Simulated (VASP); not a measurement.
A run of VASP 6.6.1 is set up as follows.

The input INCAR:

```
SYSTEM = CsCaH3
PREC = Accurate
ENCUT = 520
EDIFF = 1E-7
ISMEAR = 0
SIGMA = 0.05
LREAL = .FALSE.
LASPH = .TRUE.
NELM = 80
ALGO = Normal
ISIF = 2
LWAVE = .FALSE.
LCHARG = .FALSE.
NBANDS = 19
```

The input KPOINTS:

```
regular mesh
0
G
  6 6 6
  0 0 0
```

The input POSCAR:

```
CsCaH3
1.0
    5.0202103499      0.0000000000      0.0000000000
    0.0000000000      5.0202103499      0.0000000000
    0.0000000000      0.0000000000      3.9157640730
Cs Ca H
1 1 3
Direct
    0.0000000000      0.0000000000      0.0000000000
    0.5000000000      0.5000000000      0.5000000000
    0.5000000000      0.0000000000      0.5000000000
    0.0000000000      0.5000000000      0.5000000000
    0.5000000000      0.5000000000      0.0000000000
```

Potentials or basis: VASP PAW LDA potentials, release 64 (Cs_sv, Ca_sv, H).

Run with:

```sh
$ cat potpaw_LDA.64/Cs_sv/POTCAR potpaw_LDA.64/Ca_sv/POTCAR potpaw_LDA.64/H/POTCAR > POTCAR
$ mpirun -np 1 vasp_std > vasp.out
```

**Question.** Estimate the band gap on the k mesh.

**Answer.** 2.54 eV.

**Question.** What does it give for the pressure?

**Answer.** -0.5 GPa.

Stress tensor (GPa, compression positive):
```
-4.40  0.00  0.00
 0.00 -4.40  0.00
 0.00  0.00  7.38
```

Caveat: the stress differs along the axes, from -4 to 7 GPa; spin-orbit coupling is left out, which moves the levels of the heavy elements. A k mesh can miss the band edges.

Cost: the LDA single point behind this (5 atoms in its input) took 54 s on one MPI rank of Intel Xeon 8481C. The host was shared with other jobs.
